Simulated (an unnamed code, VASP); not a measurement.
Two plane-wave programs on HfSnTeS3

```
Hf Sn Te S
1.0
     7.07713    0.00000    0.00000
    -3.53857    6.12897    0.00000
     0.00000    0.00000    5.05763
Hf Sn Te S
1 1 1 3
Direct
  0.33333 0.66667 0.50000
  0.00000 0.00000 0.00000
  0.00000 0.00000 0.50000
  0.20377 0.79623 0.00000
  0.20377 0.40754 0.00000
  0.59246 0.79623 0.00000
```

Alike in both runs: task single point; functional PBE; k mesh 6 × 6 × 8; occupations gaussian, width 0.1 eV; no spin polarisation.

|  | VASP | unnamed code |
| --- | --- | --- |
| version | VASP 6.6.1 | unnamed code |
| potentials or method | VASP PAW PBE potentials, release 64 (Hf_pv, Sn_d, Te, S) | scalar-relativistic, plane waves |
| plane-wave cutoff (eV) | 500 | 640 |
| valence electrons in the cell | 48 | 82 |

|  | VASP | unnamed code | unnamed code less VASP |
| --- | --- | --- | --- |
| gap on the k mesh at the Fermi level (eV) | none | none | - |
| pressure (GPa) | -0.1 | 0.0 | +0.13 |
| traceless stress, the component that is largest in VASP (GPa) | -0.07 | 0.00 | +0.073 |
| rms of the force components (eV/Å) | 0.009 | 0.000 | -0.0090 |

Atom by atom the forces differ by 0.009 eV/Å (rms over components). A gap of «none» marks a metal or a gap that the smearing closes. With one functional, cell and mesh, what is left measures potentials, basis and numerics. VASP's potentials hold 48 valence electrons a cell and the unnamed code's 82, so a difference there can come from the potentials and not from the codes.

Neither program's run includes spin-orbit coupling.

How long it took:

|  | VASP | unnamed code |
| --- | --- | --- |
| wall time | not given | 84 s |
| run on | 1 core | 1 thread |
| processor | virtual AMD Turin | Intel Xeon at 2.7 GHz |
| launch command | `mpirun -np 1 vasp_std > vasp.out` | `dft run input.yaml --threads 1 --pin off --max-ram 2560MiB --backend cpu --events-out ev --progress --plain --runs-dir out` |

Each time is that of a single run on a shared host, so it is rough. A time includes anything else that the run computed. The unnamed code was a development build. These times show the scale of the cost.
